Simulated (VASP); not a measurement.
The system is Sr3NbO2.

```
Sr Nb O
1.0
     2.78187   -4.68072    0.00000
     2.78187    4.68072    0.00000
     0.00000    0.00000    4.38891
Sr Nb O
3 1 2
Cartesian
  2.7819 3.1604 0.0000
  2.7819 -3.1604 0.0000
  0.0000 0.0000 2.1945
  2.7819 0.0000 0.0000
  1.3909 2.3404 2.1945
  1.3909 -2.3404 2.1945
```

The cell was generated, and may not be a known phase.

Base run:

* Program: VASP 6.6.1
* Functional: PBE
* Potentials or basis: VASP PAW PBE potentials, release 64 (Sr_sv, Nb_sv, O)
* Cutoff: 600 eV
* k mesh: 4 × 4 × 4
* Occupations: gaussian, width 0.1 eV
* Spin: collinear spin
* Starting moments: [0.01, 0.01, -0.01, 2.59, 0.03, 0.03] μB

Its results: pressure 10.8 GPa; largest force 5.614 eV/Å.

Problem. The run is repeated on the same cell with these changes: spin from collinear spin to no spin polarisation; further incar settings from ALGO = Normal; EDIFF = 1e-06; NBANDS = 40 to ALGO = Normal; EDIFF = 1e-06; NBANDS = 36. What comes out?

Solution. Pressure 8.8 GPa; largest force 5.263 eV/Å.

Caveats: forces of over 1 eV/Å act on the atoms, so gaps and moduli don't describe the material at rest; the stress differs along the axes, from 8 to 14 GPa (at least some runs); the cell stands under pressure (at least some runs).

Time and hardware: of two timed runs behind this (PBE single point; inputs of 6 atoms), the shorter took 2.8 min of wall time and the longer 17 min, on one MPI rank of virtual AMD Turin. Launch command: `mpirun -np 1 vasp_std > vasp.out`. The hosts were shared with other jobs.
